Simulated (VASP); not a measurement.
WC:

```
W C
1.0
     0.00000    2.19268    2.19268
     2.19268    0.00000    2.19268
     2.19268    2.19268    0.00000
W C
1 1
Direct
  0.00000 0.00000 0.00000
  0.50000 0.50000 0.50000
```

Base run:

| Quantity | Value |
| --- | --- |
| Program | VASP 6.6.1 |
| Functional | PBEsol |
| Potentials or basis | VASP PAW PBE potentials, release 64 (W_sv, C) |
| Cutoff | 600 eV |
| k mesh | 11 × 11 × 11 |
| Occupations | fermi-dirac, width 0.1 eV |
| Spin | no spin polarisation |

Its results: band gap on the k mesh zero (bands 9 and 10 overlap by 3.07 eV); pressure -8.9 GPa.

Problem. The run is repeated on the same cell with these changes: functional from PBEsol to LDA; potentials or basis from VASP PAW PBE potentials, release 64 (W_sv, C) to VASP PAW LDA potentials, release 64 (W_sv, C). What comes out?

Solution. Band gap on the k mesh zero (bands 9 and 10 overlap by 3.05 eV); pressure -13.7 GPa.

Caveats: the cell stands under tension; spin-orbit coupling is left out, which moves the levels of the heavy elements; the PAW data sets were made with another functional, which shifts forces and pressure a little (at least some runs).

Wall-clock times with 2 atoms in the input: LDA single point, 63 s; PBEsol single point, 75 s. They ran on one MPI rank of AMD EPYC 7R43 (Zen 3). Launch command: `mpirun -np 1 vasp_std > vasp.out`. This isn't a like-for-like benchmark. The hosts were shared with other jobs.
